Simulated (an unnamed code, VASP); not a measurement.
# Two plane-wave programs on In7CoAs8

File INCAR:

```
ALGO = Normal
EDIFF = 1E-7
ENCUT = 520
GGA = PS
ISIF = 2
ISMEAR = 0
ISPIN = 2
LASPH = True
LCHARG = False
LDAU = True
LDAUJ = 0 0 0
LDAUL = 2 -1 -1
LDAUPRINT = 1
LDAUTYPE = 2
LDAUU = 4 0 0
LMAXMIX = 4
LORBIT = 11
LREAL = Auto
LWAVE = False
MAGMOM = 2.54 0 0 0 0 0 0 0 -0.04 -0.04 -0.04 -0.04 -0.04 -0.04 -0.04 -0.04
NBANDS = 88
NELM = 150
PREC = Accurate
SIGMA = 0.05
```

KPOINTS

```
k-points
0
Gamma
  3 3 3
```

The input POSCAR:

```
In7CoAs8
1.0
    0.0000000000      6.0580000000      6.0580000000
    6.0580000000      0.0000000000      6.0580000000
    6.0580000000      6.0580000000      0.0000000000
Co In As
1 7 8
Direct
    0.0000000000      0.0000000000      1.0000000000
    0.0033947217      0.0033947217      0.4966052783
    0.0033947217      0.4966052783      0.0033947217
    0.0033947217      0.4966052783      0.4966052783
    0.4966052783      0.0033947217      0.0033947217
    0.4966052783      0.0033947217      0.4966052783
    0.4966052783      0.4966052783      0.0033947217
    0.5000000000      0.5000000000      0.5000000000
    0.1172760432      0.1172760432      0.1172760432
    0.1172760432      0.1172760432      0.6481718705
    0.1172760432      0.6481718705      0.1172760432
    0.1236636802      0.6254454399      0.6254454399
    0.6481718705      0.1172760432      0.1172760432
    0.6254454399      0.1236636802      0.6254454399
    0.6254454399      0.6254454399      0.1236636802
    0.6254454399      0.6254454399      0.6254454399
```

Input for the unnamed code:

```yaml
crystal:
  lattice:
    - [0.0, 6.058, 6.058]
    - [6.058, 0.0, 6.058]
    - [6.058, 6.058, 0.0]
  atoms:
    - { symbol: Co, position: [0.0, 0.0, 1.0], spin: 4.0 }
    - { symbol: In, position: [0.0033947217, 0.0033947217, 0.4966052783] }
    - { symbol: In, position: [0.0033947217, 0.4966052783, 0.0033947217] }
    - { symbol: In, position: [0.0033947217, 0.4966052783, 0.4966052783] }
    - { symbol: In, position: [0.4966052783, 0.0033947217, 0.0033947217] }
    - { symbol: In, position: [0.4966052783, 0.0033947217, 0.4966052783] }
    - { symbol: In, position: [0.4966052783, 0.4966052783, 0.0033947217] }
    - { symbol: In, position: [0.5, 0.5, 0.5] }
    - { symbol: As, position: [0.1172760432, 0.1172760432, 0.1172760432] }
    - { symbol: As, position: [0.1172760432, 0.1172760432, 0.6481718705] }
    - { symbol: As, position: [0.1172760432, 0.6481718705, 0.1172760432] }
    - { symbol: As, position: [0.1236636802, 0.6254454399, 0.6254454399] }
    - { symbol: As, position: [0.6481718705, 0.1172760432, 0.1172760432] }
    - { symbol: As, position: [0.6254454399, 0.1236636802, 0.6254454399] }
    - { symbol: As, position: [0.6254454399, 0.6254454399, 0.1236636802] }
    - { symbol: As, position: [0.6254454399, 0.6254454399, 0.6254454399] }
basis:
  ecutwfc: 420
  ecutrho_ratio: 4
kpoints:
  mp_grid: { grid: [3, 3, 3] }
hamiltonian:
  xc: pbesol
  hubbard:
    sites:
      - { site: 0, l: d, u_eff: 4.0, starting_ns: [{ spin: up, occupation_matrix: s0up }, { spin: down, occupation_matrix: s0down }] }
    occupation_matrices:
      s0up:
        matrix:
          - [0.97, 0.0, 0.0, 0.0, 0.0]
          - [0.0, 0.97, 0.0, 0.0, 0.0]
          - [0.0, 0.0, 0.97, 0.0, 0.0]
          - [0.0, 0.0, 0.0, 0.97, 0.0]
          - [0.0, 0.0, 0.0, 0.0, 0.97]
      s0down:
        matrix:
          - [0.24566, 0.07829, 0.10592, 0.38224, 0.0]
          - [0.07829, 0.04716, 0.03675, 0.13261, 0.0]
          - [0.10592, 0.03675, 0.06972, 0.17942, 0.0]
          - [0.38224, 0.13261, 0.17942, 0.66746, 0.0]
          - [0.0, 0.0, 0.0, 0.0, 0.02]
    ns_hold: { iters: 12 }
scf:
  occupations: { method: gaussian, width: 0.05 }
  lower_state_search: "off"
  max_iter: 150
output:
  forces: true
  stress: true
  eigenvalues: true
  populations: true
  hubbard: { sites: [{ site: 0, l: d }] }
  write_density: true
  write_potential: true
  elf: true
  volumetric_format: npy
magnetization:
  spin_polarized: true
```

Alike in both runs: task single point; functional PBEsol; k mesh 3 × 3 × 3; occupations gaussian, width 0.05 eV; collinear spin; Hubbard terms Co d U = 4.0 eV.

|  | VASP | unnamed code |
| --- | --- | --- |
| version | VASP 6.6.1 | unnamed code |
| potentials or method | VASP PAW PBE potentials, release 64 (Co, In_d, As) | scalar-relativistic, plane waves, PAW |
| plane-wave cutoff (eV) | 520 | 420 |
| valence electrons in the cell | 140 | 228 |

```csv
,VASP,unnamed code,unnamed code less VASP
gap on the k mesh at the Fermi level (eV),none,none,-
pressure (GPa),-1.3,-1.4,-0.09
rms of the force components (eV/Å),0.019,0.011,-0.0079
net moment per atom (μB),0.13,0.13,0.000
size of the moment on the site where the two differ most (μB),2.39,2.31,-0.074
```

VASP's potentials were made for PBE, not for PBEsol. Site moments also hang on the region over which each program counts them. The programs project onto different local orbitals, so the same U acts differently, and such runs can settle in different states. Atom by atom the forces differ by 0.014 eV/Å (rms over components). A gap of «none» marks a metal or a gap that the smearing closes. VASP's potentials hold 140 valence electrons a cell and the unnamed code's 228, so a difference there can come from the potentials and not from the codes. The unnamed code's warnings: filled band counts differ across k points, specified occupation not kept, symmetry narrowed by occupation matrices.

How long it took:

- unnamed code: 109 s of wall time on 8 threads of an Intel Xeon at 2.7 GHz, started by `dft run input.yaml --threads 8 --pin off --max-ram 14336MiB --backend cpu --events-out ev --progress --plain --runs-dir out`.

Each run was timed once on a shared host, so it is rough. A run may also have computed things that aren't shown. The unnamed code was a development build. These times show the scale of the cost.
